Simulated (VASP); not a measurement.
Input of a VASP 6.6.1 run:

Contents of INCAR:

```
SYSTEM = MoSe2
ALGO     = Normal         ! electronic algorithm
DIPOL    = 0.5 0.5 0.500
EDIFF    = 1E-6           ! SCF threshold, eV
ENCUT    = 400            ! plane-wave cutoff, eV
GGA      = PE             ! functional
GGA_COMPAT= .False.      
IDIPOL   = 3            
ISIF     = 2              ! what is computed and relaxed
ISMEAR   = 0              ! smearing method
IVDW     = 12             ! dispersion correction
LASPH    = .True.         ! aspherical terms in the spheres
LCHARG   = .False.        ! write CHGCAR
LDIPOL   = .True.       
LREAL    = .False.        ! projectors in reciprocal space
LWAVE    = .False.        ! write WAVECAR
NBANDS   = 20             ! bands
NELM     = 120            ! most SCF steps
NELMDL   = -8           
PREC     = Accurate       ! precision mode
SIGMA    = 0.02           ! smearing width, eV
```

File KPOINTS:

```
k-points
0
Gamma
  9 9 1
  0 0 0
```

File POSCAR:

```
MoSe2
1.0
    3.1510000000      0.0000000000      0.0000000000
   -1.5755000000      2.7288460473      0.0000000000
    0.0000000000      0.0000000000     32.6832869434
Se Mo
2 1
Direct
    0.3333333333      0.6666666667      0.4505137511
    0.3333333333      0.6666666667      0.5494634071
    0.0000000000      0.0000000000      0.4999876807
```

Potentials or basis: VASP PAW PBE potentials, release 64 (Se, Mo_sv).

Launch:

```sh
$ cat potpaw_PBE.64/Se/POTCAR potpaw_PBE.64/Mo_sv/POTCAR > POTCAR
$ mpirun -np 1 vasp_std > vasp.out
```

**Question.** What does it give for the dispersion energy per atom?

**Answer.** -0.383 eV.

**Question.** Estimate the band gap on the k mesh.

**Answer.** 1.85 eV (least direct gap 1.88 eV).

Forces on the atoms (eV/Å):
```
Se   0.000  0.000 -2.145
Se   0.000  0.000  2.145
Mo   0.000  0.000  0.000
```

The PBE+D3(BJ) single point behind this (3 atoms in its input) took 2.9 min on one MPI rank of Intel Xeon 8259CL. The host was shared, so the time is rough.
